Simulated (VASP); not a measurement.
# Mn (Im-3m) in VASP: single point with PBE

Aim: the single point of Mn with PBE.

Program: VASP 6.6.1. These are calculated values, not measurements. Logs are shortened: lines on timing, memory, paths and dates and some standing lists are left out, and cuts for length are marked.

## (1) The cell of the first run

Symmetry: Im-3m, No. 229, cubic system. Conventional cell: a = 2.786 Å, b = 2.786 Å, c = 2.786 Å, α = 90.00°, β = 90.00°, γ = 90.00°. Within 3.2 Å of Mn (site symmetry m-3m) lie 14 Mn at 2.41 to 2.79 Å.

## (2) Single point, PBE

INCAR reads:

```
SYSTEM = Mn
ALGO = Normal ; EDIFF = 1E-6
ENCUT = 520 ; GGA = PE
ISIF = 2 ; ISMEAR = -1
LASPH = .True. ; LCHARG = .False.
LREAL = .False. ; LWAVE = .False.
NBANDS = 12 ; NELM = 100
PREC = Accurate ; SIGMA = 0.13605693000000002
```

KPOINTS reads:

```
k-points
0
Gamma
  16 16 16
  0 0 0
```

POSCAR reads:

```
Mn
1.0
   -1.3929062942      1.3929062942      1.3929062942
    1.3929062942     -1.3929062942      1.3929062942
    1.3929062942      1.3929062942     -1.3929062942
Mn
1
Direct
    0.0000000000      0.0000000000      0.0000000000
```

Potentials or basis: VASP PAW PBE potentials, release 64 (Mn_pv).

Launch:

```console
> cat potpaw_PBE.64/Mn_pv/POTCAR > POTCAR
> mpirun -np 1 vasp_std > vasp.out
```

OUTCAR:

```text
SYSTEM = Mn
   EDIFF = 1E-6
   ENCUT = 520
   GGA = PE
   ISIF = 2
   ISMEAR = -1
   LASPH = .True.
   LREAL = .False.
   NELM = 100
   PREC = Accurate

 ion  position               nearest neighbor table
   1  0.000  0.000  0.000-

  LATTYP: Found a body centered cubic cell.
 ALAT       =     2.7858125884

  Lattice vectors:

 A1 = (  -1.3929062942,   1.3929062942,   1.3929062942)
 A2 = (   1.3929062942,  -1.3929062942,   1.3929062942)
 A3 = (   1.3929062942,   1.3929062942,  -1.3929062942)

Analysis of symmetry for initial positions (statically):
=====================================================================
 Subroutine PRICEL returns:
 Original cell was already a primitive cell.

 Routine SETGRP: Setting up the symmetry group for a
 body centered cubic supercell.

 Subroutine GETGRP returns: Found 48 space group operations
 (whereof 48 operations were pure point group operations)
 out of a pool of 48 trial point group operations.

The static configuration has the point symmetry O_h .

Analysis of symmetry for dynamics (positions and initial velocities):
=====================================================================
 Subroutine PRICEL returns:
 Original cell was already a primitive cell.

 Routine SETGRP: Setting up the symmetry group for a
 body centered cubic supercell.

 Subroutine GETGRP returns: Found 48 space group operations
 (whereof 48 operations were pure point group operations)
 out of a pool of 48 trial point group operations.

The dynamic configuration has the point symmetry O_h .

 Subroutine INISYM returns: Found 48 space group operations
 (whereof 48 operations are pure point group operations),
 and found     1 'primitive' translations

----------------------------------------------------------------------------------------

                                     Primitive cell

  volume of cell :      10.8100

  direct lattice vectors                    reciprocal lattice vectors
    -1.392906294  1.392906294  1.392906294     0.000000000  0.358961692  0.358961692
     1.392906294 -1.392906294  1.392906294     0.358961692  0.000000000  0.358961692
     1.392906294  1.392906294 -1.392906294     0.358961692  0.358961692  0.000000000

  length of vectors
     2.412584472  2.412584472  2.412584472     0.507648493  0.507648493  0.507648493

  position of ions in fractional coordinates (direct lattice)
     0.000000000  0.000000000  0.000000000

  ion indices of the primitive-cell ions
   primitive index   ion index
                 1           1

----------------------------------------------------------------------------------------

 KPOINTS: k-points

Automatic generation of k-mesh.
 Grid dimensions read from file:
 generate k-points for:   16   16   16

 Generating k-lattice:

  Cartesian coordinates                     Fractional coordinates (reciprocal lattice)
     0.000000000  0.022435106  0.022435106     0.062500000  0.000000000  0.000000000
     0.022435106  0.000000000  0.022435106     0.000000000  0.062500000  0.000000000
     0.022435106  0.022435106  0.000000000     0.000000000  0.000000000  0.062500000

  Length of vectors
     0.031728031  0.031728031  0.031728031

  Shift w.r.t. Gamma in fractional coordinates (k-lattice)
     0.000000000  0.000000000  0.000000000

 Subroutine IBZKPT returns following result:
 ===========================================

 Found    145 irreducible k-points:

 Following reciprocal coordinates:
            Coordinates               Weight
  0.000000  0.000000  0.000000      1.000000
  0.062500  0.000000  0.000000     12.000000
  0.125000  0.000000  0.000000     12.000000
  0.187500  0.000000  0.000000     12.000000
  0.250000  0.000000  0.000000     12.000000
  0.312500  0.000000  0.000000     12.000000
[... 16 lines left out ...]
  0.187500  0.187500  0.000000     24.000000
  0.250000  0.187500  0.000000     48.000000
 [... further k-points ...]
   k-points           NKPTS =    145   k-points in BZ     NKDIM =    145   number of bands    NBANDS=     12
   number of dos      NEDOS =    301   number of ions     NIONS =      1
   total plane-waves  NPLWV =   5832
   dimension x,y,z NGX =    18 NGY =   18 NGZ =   18
   dimension x,y,z NGXF=    36 NGYF=   36 NGZF=   36
   ions per type =               1
   NGX,Y,Z   is equivalent  to a cutoff of  12.40, 12.40, 12.40 a.u.
   NGXF,Y,Z  is equivalent  to a cutoff of  24.81, 24.81, 24.81 a.u.
 SYSTEM =  Mn
   PREC   = accura    normal or accurate (medium, high low for compatibility)
   ISTART =      0    job   : 0-new  1-cont  2-samecut
   ICHARG =      2    charge: 1-file 2-atom 10-const
   ISPIN  =      1    spin polarized calculation?
   LNONCOLLINEAR =      F non collinear calculations
   LSORBIT =      F    spin-orbit coupling
   LASPH  =      T    aspherical Exc in radial PAW
   ENCUT  =  520.0 eV  38.22 Ry    6.18 a.u.   4.49  4.49  4.49*2*pi/ulx,y,z
   NELM   =    100;   NELMIN=  2; NELMDL= -5     # of ELM steps
   EDIFF  = 0.1E-05   stopping-criterion for ELM
   LREAL  =      F    real-space projection
   EDIFFG = 0.1E-04   stopping-criterion for IOM
   NSW    =      0    number of steps for IOM
   IBRION =     -1    ionic relax: 0-MD 1-quasi-New 2-CG
   NFREE  =      0    steps in history (QN), initial steepest desc. (CG)
   ISIF   =      2    stress and relaxation
   ISYM   =      2    0-nonsym 1-usesym 2-fastsym
   POTIM  = 0.5000    time-step for ionic-motion
   TEBEG  =    0.0;   TEEND  =   0.0 temperature during run
   PSTRESS=    0.0 pullay stress
   NELECT =      13.0000    total number of electrons
   NUPDOWN=      -1.0000    fix difference up-down
   EMIN   =  10.00;   EMAX   =-10.00  energy-range for DOS
   EFERMI =   0.00;   METHOD = LEGACY
   ISMEAR =    -1;   SIGMA  =   0.14  broadening in eV -4-tet -1-fermi 0-gaus
   EFERMI_NEDOS =   21; number of points for ismear=-14 and -15
   IALGO  =     38    algorithm
   IMIX   =      4    mixing-type and parameters
     AMIX     =   0.40;   BMIX     =  1.00
     AMIX_MAG =   1.60;   BMIX_MAG =  1.00
  volume/ion in A,a.u.               =      10.81        72.95
  Fermi-wavevector in a.u.,A,eV,Ry     =   1.740928  3.289876 41.236932  3.030829
  Thomas-Fermi vector in A             =   2.813483
   LORBIT       =      0    0 simple, 1 ext, 2 COOP (PROOUT), +10 PAW based schemes
   GGA     = PE    functional components
   LHFCALC =     F    Hartree Fock is set to
   AEXX    =    0.0000 exact exchange contribution
   IVDW    =     0    specifies the selected vdW correction
   LEPSILON=     F    determine dielectric tensor
   LRPA    =     F    only Hartree local field effects (RPA)
 non-spin polarized calculation
  energy-cutoff  :      520.00
  volume of cell :       10.81
 maximum number of plane-waves:       321
 NGX is ok and might be reduce to    18
   NGX =  9   NGY =  9   NGZ =  9

 number of electron      13.0000002 magnetization

 Free energy of the ion-electron system (eV)
  ---------------------------------------------------
  ext. energy  EPLUGINS =         0.00000000
  ---------------------------------------------------
  free energy    TOTEN  =        -8.90357915 eV

  energy without entropy =       -8.77436189  energy(sigma->0) =       -8.83897052

 E-fermi :  10.7458     XC(G=0): -13.9878

 val. band max:       10.7424244283   @ k =   0.2500   0.0000   0.0000
 cond. band min:      10.7520361053   @ k =   0.2500   0.1250  -0.0000
 fundamental gap:      0.0096116770
 Fermi energy:        10.7457548402

 k-point     1 :       0.0000    0.0000    0.0000
  band No.  band energies     occupation
      1     -37.2392      2.00000
      2     -37.2392      2.00000
      3     -37.2392      2.00000
      4       2.1339      2.00000
      5       9.1806      1.99998
      6       9.1806      1.99998
      7       9.1806      1.99998
      8      11.1033      0.13477
      9      11.1033      0.13477
     10      34.4362      0.00000
     11      34.4362      0.00000
     12      34.4362      0.00000

 k-point     2 :       0.0625    0.0000    0.0000
  band No.  band energies     occupation
      1     -37.2687      2.00000
      2     -37.2484      2.00000
      3     -37.2393      2.00000
      4       2.3081      2.00000
      5       9.1196      1.99999
      6       9.1717      1.99998
      7       9.2904      1.99995
      8      11.0371      0.21029
      9      11.1078      0.13065
     10      33.8677      0.00000
     11      34.3451      0.00000
     12      34.5124      0.00000

 k-point     3 :       0.1250    0.0000    0.0000
  band No.  band energies     occupation
      1     -37.3523      2.00000
      2     -37.2748      2.00000
      3     -37.2396      2.00000
      4       2.8141      2.00000
      5       8.9490      2.00000
      6       9.1251      1.99999
      7       9.6106      1.99952
      8      10.8915      0.51045
      9      11.1234      0.11731
     10      32.3535      0.00000
     11      33.9049      0.00000
     12      34.7172      0.00000

 k-point     4 :       0.1875    0.0000    0.0000
  band No.  band energies     occupation
      1     -37.4761      2.00000
      2     -37.3140      2.00000
      3     -37.2402      2.00000
      4       3.5940      2.00000
      5       8.7016      2.00000
      6       9.0130      1.99999
      7      10.1117      1.98124
      8      10.7871      0.84929
      9      11.1545      0.09447
     10      30.1910      0.00000
     11      32.9419      0.00000
     12      34.9911      0.00000

 k-point     5 :       0.2500    0.0000    0.0000
  band No.  band energies     occupation
      1     -37.6202      2.00000
      2     -37.3601      2.00000
      3     -37.2408      2.00000
      4       4.5174      2.00000
      5       8.4210      2.00000
      6       8.9169      2.00000
      7      10.7424      1.01224
      8      10.8000      0.80332
      9      11.2035      0.06686
     10      27.6699      0.00000
     11      31.6909      0.00000
     12      35.2698      0.00000

 k-point     6 :       0.3125    0.0000    0.0000
  band No.  band energies     occupation
      1     -37.7623      2.00000
      2     -37.4060      2.00000
      3     -37.2415      2.00000
      4       5.3228      2.00000
      5       8.1514      2.00000
      6       9.1118      1.99999
      7      10.9034      0.47782
      8      11.2665      0.04260
      9      11.4253      0.01346
     10      25.0691      0.00000
     11      30.4808      0.00000
     12      35.1398      0.00000

 k-point     7 :       0.3750    0.0000    0.0000
  band No.  band energies     occupation
      1     -37.8813      2.00000
      2     -37.4446      2.00000
      3     -37.2420      2.00000
      4       5.7324      2.00000
      5       7.9307      2.00000
      6       9.8437      1.99736
      7      11.0351      0.21310
      8      11.3316      0.02661
      9      12.0554      0.00013
     10      22.6500      0.00000
     11      29.5106      0.00000
     12      33.6416      0.00000

 k-point     8 :       0.4375    0.0000    0.0000
  band No.  band energies     occupation
      1     -37.9600      2.00000
      2     -37.4704      2.00000
      3     -37.2424      2.00000
      4       5.8245      2.00000
      5       7.7870      2.00000
      6      10.7982      0.80946
      7      11.1676      0.08620
      8      11.3815      0.01852
      9      12.5090      0.00000
     10      20.7603      0.00000
     11      28.8894      0.00000
     12      32.6648      0.00000
[... 166 lines left out ...]
 k-point    20 :       0.3125    0.1250    0.0000
  band No.  band energies     occupation
      1     -37.8655      2.00000
      2     -37.4697      2.00000
      3     -37.2797      2.00000
      4       6.1342      2.00000
      5       7.9574      2.00000
      6       9.0696      1.99999
      7      10.9101      0.46007
      8      11.5068      0.00741
      9      12.9454      0.00000
     10      22.8298      0.00000
     11      27.7573      0.00000
     12      32.0432      0.00000

 k-point    21 :       0.3750    0.1250    0.0000
  band No.  band energies     occupation
      1     -37.9281      2.00000
      2     -37.5032      2.00000
      3     -37.2809      2.00000
      4       6.2029      2.00000
      5       7.8375      2.00000
      6       9.6152      1.99951
      7      11.0182      0.23788
      8      11.6598      0.00241
      9      13.8119      0.00000
     10      20.8416      0.00000
     11      27.2198      0.00000
     12      31.2774      0.00000

 k-point    22 :       0.4375    0.1250   -0.0000
  band No.  band energies     occupation
      1     -37.9499      2.00000
      2     -37.5151      2.00000
      3     -37.2813      2.00000
      4       6.1962      2.00000
      5       7.7967      2.00000
      6       9.8424      1.99739
      7      11.0415      0.20429
      8      11.7563      0.00119
      9      14.2592      0.00000
     10      19.9830      0.00000
     11      27.0319      0.00000
     12      31.0118      0.00000

 k-point    23 :       0.1875    0.1875    0.0000
  band No.  band energies     occupation
      1     -37.7474      2.00000
      2     -37.4154      2.00000
      3     -37.2919      2.00000
      4       5.7710      2.00000
      5       8.1867      2.00000
      6       8.4314      2.00000
      7      10.6716      1.26583
      8      11.4109      0.01495
      9      12.1196      0.00008
     10      26.4642      0.00000
     11      27.4389      0.00000
     12      33.3525      0.00000

 k-point    24 :       0.2500    0.1875    0.0000
  band No.  band energies     occupation
      1     -37.8232      2.00000
      2     -37.4772      2.00000
      3     -37.3015      2.00000
      4       6.3973      2.00000
      5       7.9688      2.00000
      6       8.5184      2.00000
      7      10.7894      0.84104
      8      11.4948      0.00809
      9      13.1447      0.00000
     10      24.2550      0.00000
     11      26.1673      0.00000
     12      32.2156      0.00000

 [... further k-points ...]
[... 5 lines left out ...]
  --------------------------------------------------------------------------------------
  -------------------------------------------------------------------------------------
  Total        0.0193570      0.0193570      0.0193570      0.0000000      0.0000000      0.0000000
  in kB        2.8689527      2.8689527      2.8689527      0.0000000      0.0000000      0.0000000
  external PRESSURE =       2.8689527 kB  Pullay stress =       0.0000000 kB

 VOLUME and BASIS-vectors are now :
 -----------------------------------------------------------------------------
  energy-cutoff  :      520.00
  volume of cell :       10.81
      direct lattice vectors                 reciprocal lattice vectors
    -1.392906294  1.392906294  1.392906294     0.000000000  0.358961692  0.358961692
     1.392906294 -1.392906294  1.392906294     0.358961692  0.000000000  0.358961692
     1.392906294  1.392906294 -1.392906294     0.358961692  0.358961692  0.000000000

 POSITION                                       TOTAL-FORCE (eV/Angst)
 -----------------------------------------------------------------------------------
      0.00000      0.00000      0.00000        -0.000000      0.000000      0.000000
 -----------------------------------------------------------------------------------
    total drift:                                0.000000      0.000000      0.000000

  FREE ENERGIE OF THE ION-ELECTRON SYSTEM (eV)
  ---------------------------------------------------
  free  energy   TOTEN  =        -8.9035791461 eV

  energy  without entropy=       -8.7743618892  energy(sigma->0) =       -8.83897052
```

Wall time 10 s (1 thread of Intel Xeon Platinum 8488C (Sapphire Rapids), shared host); peak memory 0.13 GiB.

What came out:

```yaml
Free_energy: -8.9036 eV
Pressure: 0.3 GPa
```

Levels at points of the mesh, in eV from the Fermi level:
| k point | band 2 | band 3 | band 4 | band 5 | band 6 | band 7 | band 8 | band 9 | band 10 | band 11 |
| --- | --- | --- | --- | --- | --- | --- | --- | --- | --- | --- |
| (0.00, 0.00, 0.00) | -47.98 | -47.98 | -8.61 | -1.57 | -1.57 | -1.57 | 0.36 | 0.36 | 23.69 | 23.69 |
| (0.50, 0.00, 0.00) | -48.23 | -47.99 | -4.92 | -3.01 | 0.35 | 0.65 | 0.65 | 1.93 | 9.24 | 17.93 |
| (0.50, 0.50, 0.50) | -48.51 | -48.51 | -4.75 | -4.75 | 1.57 | 1.57 | 1.57 | 10.57 | 10.57 | 10.57 |

Caveat: the run has no spin polarisation.
